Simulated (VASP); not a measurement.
# Nb (Fm-3m) in VASP: notebook

Nb is run at these levels: PBE; tasks: single point.

Everything below comes from runs of VASP 6.6.1. Logs are shortened: lines on timing, memory, paths and dates and some standing lists are left out, and cuts for length are marked.

### 1 The cell of the first run

Symmetry: Fm-3m, No. 225, cubic system. Conventional cell: a = 4.222 Å, b = 4.222 Å, c = 4.222 Å, α = 90.00°, β = 90.00°, γ = 90.00°. Within 3.9 Å of Nb (site symmetry m-3m) lie 12 Nb at 2.99 Å.

This isn't the form of Nb at room conditions, which is bcc.

### 2 Single point, PBE (18.82 Å³/atom)

Input file INCAR:

```
SYSTEM = Nb
ALGO     = Normal         ! electronic algorithm
EDIFF    = 1E-6           ! SCF threshold, eV
ENCUT    = 500            ! plane-wave cutoff, eV
GGA      = PE             ! functional
GGA_COMPAT= .FALSE.      
ISIF     = 2              ! what is computed and relaxed
ISMEAR   = 0              ! smearing method
LASPH    = .TRUE.         ! aspherical terms in the spheres
LCHARG   = .FALSE.        ! write CHGCAR
LREAL    = .FALSE.        ! projectors in reciprocal space
LWAVE    = .FALSE.        ! write WAVECAR
NBANDS   = 12             ! bands
NELM     = 120            ! most SCF steps
PREC     = Accurate       ! precision mode
SIGMA    = 0.05           ! smearing width, eV
```

Input file KPOINTS:

```
k-points
0
G
  8 8 8
  0 0 0
```

Input file POSCAR:

```
Nb
1.0
    0.0000000000      2.1112159498      2.1112159498
    2.1112159498      0.0000000000      2.1112159498
    2.1112159498      2.1112159498      0.0000000000
Nb
1
Direct
    0.0000000000      0.0000000000      0.0000000000
```

Potentials or basis: VASP PAW PBE potentials, release 64 (Nb_sv).

Command:

```sh
cat potpaw_PBE.64/Nb_sv/POTCAR > POTCAR
mpirun -np 1 vasp_std > vasp.out
```

OUTCAR:

```text
SYSTEM = Nb
   EDIFF = 1E-6
   ENCUT = 500
   GGA = PE
   ISIF = 2
   ISMEAR = 0
   LASPH = .TRUE.
   LREAL = .FALSE.
   NELM = 120
   PREC = Accurate

 ion  position               nearest neighbor table
   1  0.000  0.000  0.000-

  LATTYP: Found a face centered cubic cell.
 ALAT       =     4.2224318996

  Lattice vectors:

 A1 = (   0.0000000000,   2.1112159498,   2.1112159498)
 A2 = (   2.1112159498,   0.0000000000,   2.1112159498)
 A3 = (   2.1112159498,   2.1112159498,   0.0000000000)

Analysis of symmetry for initial positions (statically):
=====================================================================
 Subroutine PRICEL returns:
 Original cell was already a primitive cell.

 Routine SETGRP: Setting up the symmetry group for a
 face centered cubic supercell.

 Subroutine GETGRP returns: Found 48 space group operations
 (whereof 48 operations were pure point group operations)
 out of a pool of 48 trial point group operations.

The static configuration has the point symmetry O_h .

Analysis of symmetry for dynamics (positions and initial velocities):
=====================================================================
 Subroutine PRICEL returns:
 Original cell was already a primitive cell.

 Routine SETGRP: Setting up the symmetry group for a
 face centered cubic supercell.

 Subroutine GETGRP returns: Found 48 space group operations
 (whereof 48 operations were pure point group operations)
 out of a pool of 48 trial point group operations.

The dynamic configuration has the point symmetry O_h .

 Subroutine INISYM returns: Found 48 space group operations
 (whereof 48 operations are pure point group operations),
 and found     1 'primitive' translations

----------------------------------------------------------------------------------------

                                     Primitive cell

  volume of cell :      18.8204

  direct lattice vectors                    reciprocal lattice vectors
     0.000000000  2.111215950  2.111215950    -0.236830344  0.236830344  0.236830344
     2.111215950  0.000000000  2.111215950     0.236830344 -0.236830344  0.236830344
     2.111215950  2.111215950  0.000000000     0.236830344  0.236830344 -0.236830344

  length of vectors
     2.985710229  2.985710229  2.985710229     0.410202189  0.410202189  0.410202189

  position of ions in fractional coordinates (direct lattice)
     0.000000000  0.000000000  0.000000000

  ion indices of the primitive-cell ions
   primitive index   ion index
                 1           1

----------------------------------------------------------------------------------------

 KPOINTS: k-points

Automatic generation of k-mesh.
 Grid dimensions read from file:
 generate k-points for:    8    8    8

 Generating k-lattice:

  Cartesian coordinates                     Fractional coordinates (reciprocal lattice)
    -0.029603793  0.029603793  0.029603793     0.125000000  0.000000000  0.000000000
     0.029603793 -0.029603793  0.029603793     0.000000000  0.125000000  0.000000000
     0.029603793  0.029603793 -0.029603793     0.000000000  0.000000000  0.125000000

  Length of vectors
     0.051275274  0.051275274  0.051275274

  Shift w.r.t. Gamma in fractional coordinates (k-lattice)
     0.000000000  0.000000000  0.000000000

 Subroutine IBZKPT returns following result:
 ===========================================

 Found     29 irreducible k-points:

 Following reciprocal coordinates:
            Coordinates               Weight
  0.000000  0.000000  0.000000      1.000000
  0.125000  0.000000  0.000000      8.000000
  0.250000  0.000000  0.000000      8.000000
  0.375000  0.000000  0.000000      8.000000
  0.500000  0.000000  0.000000      4.000000
  0.125000  0.125000  0.000000      6.000000
[... 16 lines left out ...]
  0.500000  0.250000  0.125000     48.000000
 -0.375000  0.250000  0.125000     24.000000
 [... further k-points ...]
   k-points           NKPTS =     29   k-points in BZ     NKDIM =     29   number of bands    NBANDS=     12
   number of dos      NEDOS =    301   number of ions     NIONS =      1
   total plane-waves  NPLWV =  13824
   dimension x,y,z NGX =    24 NGY =   24 NGZ =   24
   dimension x,y,z NGXF=    48 NGYF=   48 NGZF=   48
   ions per type =               1
   NGX,Y,Z   is equivalent  to a cutoff of  13.36, 13.36, 13.36 a.u.
   NGXF,Y,Z  is equivalent  to a cutoff of  26.73, 26.73, 26.73 a.u.
 SYSTEM =  Nb
   PREC   = accura    normal or accurate (medium, high low for compatibility)
   ISTART =      0    job   : 0-new  1-cont  2-samecut
   ICHARG =      2    charge: 1-file 2-atom 10-const
   ISPIN  =      1    spin polarized calculation?
   LNONCOLLINEAR =      F non collinear calculations
   LSORBIT =      F    spin-orbit coupling
   LASPH  =      T    aspherical Exc in radial PAW
   ENCUT  =  500.0 eV  36.75 Ry    6.06 a.u.   5.44  5.44  5.44*2*pi/ulx,y,z
   NELM   =    120;   NELMIN=  2; NELMDL= -5     # of ELM steps
   EDIFF  = 0.1E-05   stopping-criterion for ELM
   LREAL  =      F    real-space projection
   EDIFFG = 0.1E-04   stopping-criterion for IOM
   NSW    =      0    number of steps for IOM
   IBRION =     -1    ionic relax: 0-MD 1-quasi-New 2-CG
   NFREE  =      0    steps in history (QN), initial steepest desc. (CG)
   ISIF   =      2    stress and relaxation
   ISYM   =      2    0-nonsym 1-usesym 2-fastsym
   POTIM  = 0.5000    time-step for ionic-motion
   TEBEG  =    0.0;   TEEND  =   0.0 temperature during run
   PSTRESS=    0.0 pullay stress
   NELECT =      13.0000    total number of electrons
   NUPDOWN=      -1.0000    fix difference up-down
   EMIN   =  10.00;   EMAX   =-10.00  energy-range for DOS
   EFERMI =   0.00;   METHOD = LEGACY
   ISMEAR =     0;   SIGMA  =   0.05  broadening in eV -4-tet -1-fermi 0-gaus
   EFERMI_NEDOS =   21; number of points for ismear=-14 and -15
   IALGO  =     38    algorithm
   IMIX   =      4    mixing-type and parameters
     AMIX     =   0.40;   BMIX     =  1.00
     AMIX_MAG =   1.60;   BMIX_MAG =  1.00
  volume/ion in A,a.u.               =      18.82       127.01
  Fermi-wavevector in a.u.,A,eV,Ry     =   1.447149  2.734715 28.493874  2.094241
  Thomas-Fermi vector in A             =   2.565137
   LORBIT       =      0    0 simple, 1 ext, 2 COOP (PROOUT), +10 PAW based schemes
   GGA     = PE    functional components
   LHFCALC =     F    Hartree Fock is set to
   AEXX    =    0.0000 exact exchange contribution
   IVDW    =     0    specifies the selected vdW correction
   LEPSILON=     F    determine dielectric tensor
   LRPA    =     F    only Hartree local field effects (RPA)
 non-spin polarized calculation
 Gauss-broadening in eV      SIGMA  =   0.05
  energy-cutoff  :      500.00
  volume of cell :       18.82
 maximum number of plane-waves:       531
 NGX is ok and might be reduce to    24

 number of electron      13.0000001 magnetization

 Free energy of the ion-electron system (eV)
  ---------------------------------------------------
  ext. energy  EPLUGINS =         0.00000000
  ---------------------------------------------------
  free energy    TOTEN  =        -9.88429764 eV

  energy without entropy =       -9.88220007  energy(sigma->0) =       -9.88324886

 E-fermi :  10.9376     XC(G=0): -12.2753

 val. band max:       10.9055192228   @ k =   0.5000   0.2500   0.0000
 cond. band min:      10.9549667299   @ k =  -0.2500   0.1250   0.0000
 fundamental gap:      0.0494475071
 Fermi energy:        10.9375833788

 k-point     1 :       0.0000    0.0000    0.0000
  band No.  band energies     occupation
      1     -43.8516      2.00000
      2     -19.2457      2.00000
      3     -19.2457      2.00000
      4     -19.2457      2.00000
      5       4.7115      2.00000
      6      11.0439      0.00263
      7      11.0439      0.00263
      8      11.0439      0.00263
      9      13.6269      0.00000
     10      13.6269      0.00000
     11      22.7498      0.00000
     12      27.5079      0.00000

 k-point     2 :       0.1250    0.0000    0.0000
  band No.  band energies     occupation
      1     -43.8240      2.00000
      2     -19.4283      2.00000
      3     -19.2684      2.00000
      4     -19.2684      2.00000
      5       5.2705      2.00000
      6      10.6500      2.00000
      7      11.2782      0.00000
      8      11.2782      0.00000
      9      13.4438      0.00000
     10      13.4438      0.00000
     11      23.8034      0.00000
     12      25.7307      0.00000

 k-point     3 :       0.2500    0.0000    0.0000
  band No.  band energies     occupation
      1     -43.7569      2.00000
      2     -19.8538      2.00000
      3     -19.3228      2.00000
      4     -19.3228      2.00000
      5       6.5111      2.00000
      6      10.2458      2.00000
      7      11.4108      0.00000
      8      11.4108      0.00000
      9      13.6922      0.00000
     10      13.6922      0.00000
     11      23.2031      0.00000
     12      26.0248      0.00000

 k-point     4 :       0.3750    0.0000    0.0000
  band No.  band energies     occupation
      1     -43.6888      2.00000
      2     -20.2601      2.00000
      3     -19.3764      2.00000
      4     -19.3764      2.00000
      5       7.1130      2.00000
      6      11.0506      0.00139
      7      11.0506      0.00139
      8      11.2262      0.00000
      9      14.8643      0.00000
     10      14.8643      0.00000
     11      21.7976      0.00000
     12      24.2564      0.00000

 k-point     5 :       0.5000    0.0000    0.0000
  band No.  band energies     occupation
      1     -43.6603      2.00000
      2     -20.4235      2.00000
      3     -19.3985      2.00000
      4     -19.3985      2.00000
      5       7.1125      2.00000
      6      10.8598      1.97221
      7      10.8598      1.97221
      8      12.2847      0.00000
      9      15.5803      0.00000
     10      15.5803      0.00000
     11      21.3486      0.00000
     12      22.4772      0.00000
[... 228 lines left out ...]
      1     -43.5980      2.00000
      2     -20.3445      2.00000
      3     -19.6641      2.00000
      4     -19.6641      2.00000
      5       6.8955      2.00000
      6       7.6357      2.00000
      7      14.4995      0.00000
      8      15.5617      0.00000
      9      16.1383      0.00000
     10      16.1383      0.00000
     11      22.1661      0.00000
     12      22.1661      0.00000

 k-point    22 :       0.3750    0.2500    0.1250
  band No.  band energies     occupation
      1     -43.7067      2.00000
      2     -19.9521      2.00000
      3     -19.5422      2.00000
      4     -19.3951      2.00000
      5       7.5778      2.00000
      6       9.2952      2.00000
      7      10.7369      2.00000
      8      12.8201      0.00000
      9      12.8591      0.00000
     10      15.3823      0.00000
     11      24.6107      0.00000
     12      27.0657      0.00000

 k-point    23 :       0.5000    0.2500    0.1250
  band No.  band energies     occupation
      1     -43.6519      2.00000
      2     -20.1694      2.00000
      3     -19.6719      2.00000
      4     -19.4615      2.00000
      5       8.2934      2.00000
      6       9.5349      2.00000
      7      10.1669      2.00000
      8      12.3902      0.00000
      9      14.4223      0.00000
     10      17.0578      0.00000
     11      22.4858      0.00000
     12      25.5054      0.00000

 k-point    24 :      -0.3750    0.2500    0.1250
  band No.  band energies     occupation
      1     -43.6290      2.00000
      2     -20.2624      2.00000
      3     -19.7125      2.00000
      4     -19.4976      2.00000
      5       8.3635      2.00000
      6       9.3289      2.00000
      7      10.8143      1.99951
      8      12.1095      0.00000
      9      15.2262      0.00000
     10      18.2109      0.00000
     11      20.5027      0.00000
     12      25.0493      0.00000

 [... further k-points ...]

------------------------ aborting loop because EDIFF is reached ----------------------------------------

  FORCE on cell =-STRESS in cart. coord.  units (eV):
  Direction    XX          YY          ZZ          XY          YZ          ZX
  --------------------------------------------------------------------------------------
  -------------------------------------------------------------------------------------
  Total       -0.1313730     -0.1313730     -0.1313730      0.0000000      0.0000000     -0.0000000
  in kB      -11.1837841    -11.1837841    -11.1837841      0.0000000      0.0000000     -0.0000000
  external PRESSURE =     -11.1837841 kB  Pullay stress =       0.0000000 kB

 VOLUME and BASIS-vectors are now :
 -----------------------------------------------------------------------------
  energy-cutoff  :      500.00
  volume of cell :       18.82
      direct lattice vectors                 reciprocal lattice vectors
     0.000000000  2.111215950  2.111215950    -0.236830344  0.236830344  0.236830344
     2.111215950  0.000000000  2.111215950     0.236830344 -0.236830344  0.236830344
     2.111215950  2.111215950  0.000000000     0.236830344  0.236830344 -0.236830344

 POSITION                                       TOTAL-FORCE (eV/Angst)
 -----------------------------------------------------------------------------------
      0.00000      0.00000      0.00000         0.000000      0.000000      0.000000
 -----------------------------------------------------------------------------------
    total drift:                                0.000000      0.000000      0.000000

  FREE ENERGIE OF THE ION-ELECTRON SYSTEM (eV)
  ---------------------------------------------------
  free  energy   TOTEN  =        -9.8842976417 eV

  energy  without entropy=       -9.8822000697  energy(sigma->0) =       -9.88324886
```

Wall time 6.1 s (1 thread of Intel Xeon 8481C, shared host); peak memory 0.14 GiB.

What came out:

* Free energy: -9.8843 eV
* Pressure: -1.1 GPa
* Band gap on the k mesh: zero (an odd number of electrons rules out a gap without spin polarisation)

[end of part 1 of 2]

The gap in the log of VASP goes by the Fermi energy; the results here count the filled bands.